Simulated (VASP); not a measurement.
Here is a VASP 6.6.1 calculation.

Contents of INCAR:

```
PREC = Accurate
ENCUT = 520
EDIFF = 1E-6
ISMEAR = 0
SIGMA = 0.05
LREAL = F
LASPH = T
NELM = 100
ALGO = Normal
ISIF = 2
LWAVE = F
LCHARG = F
GGA = PE
NBANDS = 28
```

File KPOINTS:

```
Automatic mesh
0
Gamma
  8 8 6
```

Contents of POSCAR:

```
BiN
1.0
    4.0460944307      0.0000000000      0.0000000000
    0.0000000000      4.0460944307      0.0000000000
    0.0000000000      0.0000000000      5.1150808931
Bi N
2 2
Direct
    0.5000000000      0.0000000000      0.2164673065
    0.0000000000      0.5000000000      0.7835326935
    0.0000000000      0.0000000000      0.0000000000
    0.5000000000      0.5000000000      0.0000000000
```

Potentials or basis: VASP PAW PBE potentials, release 64 (Bi_d, N).

Run with:

```bash
$ cat potpaw_PBE.64/Bi_d/POTCAR potpaw_PBE.64/N/POTCAR > POTCAR
$ mpirun -np 1 vasp_std > vasp.out
```

Problem. Estimate the pressure.

Solution. 0.7 GPa.

Problem. What does it give for the largest force?

Solution. 0.039 eV/Å.

Problem. Estimate the band gap on the k mesh.

Solution. Zero (bands 20 and 21 overlap by 0.31 eV).

Stress tensor (GPa, compression positive):
```
0.73 0.00 0.00
0.00 0.73 0.00
0.00 0.00 0.64
```

Caveat: spin-orbit coupling is left out, which moves the levels of the heavy elements; this functional lacks dispersion, which binds layers or chains, so the pressure and a relaxed spacing across them are unreliable.

Timing: the PBE single point behind this (4 atoms in its input) took 1.9 min (wall time) on one MPI rank of Intel Xeon Platinum 8488C (Sapphire Rapids). The host was shared with other jobs.
